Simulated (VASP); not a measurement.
A run of VASP 6.6.1 is set up as follows.

INCAR

```
SYSTEM = PtS2
  PREC = Accurate
  ENCUT = 400
  EDIFF = 1E-6
  ISMEAR = 0
  SIGMA = 0.04
  LREAL = .False.
  LASPH = .True.
  NELM = 120
  ALGO = Normal
  ISIF = 2
  LWAVE = .False.
  LCHARG = .False.
  LDIPOL = .True.
  IDIPOL = 3
  DIPOL = 0.5 0.5 0.396
  GGA = PE
  NBANDS = 18
  GGA_COMPAT = .False.
  NELMDL = -8
```

File KPOINTS:

```
regular mesh
0
Gamma
  12 12 1
  0 0 0
```

Contents of POSCAR:

```
PtS2
1.0
    3.5415575448      0.0000000000      0.0000000000
   -1.7707787724      3.0670788027      0.0000000000
    0.0000000000      0.0000000000     22.0600000000
S Pt
2 1
Direct
    0.3333333333      0.6666666667      0.3403508656
    0.6666666667      0.3333333333      0.4525503691
    0.0000000000      0.0000000000      0.3965363463
```

Potentials or basis: VASP PAW PBE potentials, release 64 (S, Pt).

Launch:

```console
$ cat potpaw_PBE.64/S/POTCAR potpaw_PBE.64/Pt/POTCAR > POTCAR
$ mpirun -np 1 vasp_std > vasp.out
```

Question: Estimate the largest force.

Answer: 0.102 eV/Å.

Question: Predict the band gap on the k mesh.

Answer: 1.83 eV, indirect (least direct gap 1.98 eV).

Forces on the atoms (eV/Å):
```
S    0.000  0.000 -0.068
S    0.000  0.000  0.102
Pt   0.000  0.000 -0.034
```

Caveat: spin-orbit coupling is left out, which moves the levels of the heavy elements.

Cost: the PBE single point behind this (3 atoms in its input) needed 3.5 min (wall time) on one MPI rank of AMD EPYC 7R43 (Zen 3). The host was shared with other jobs.
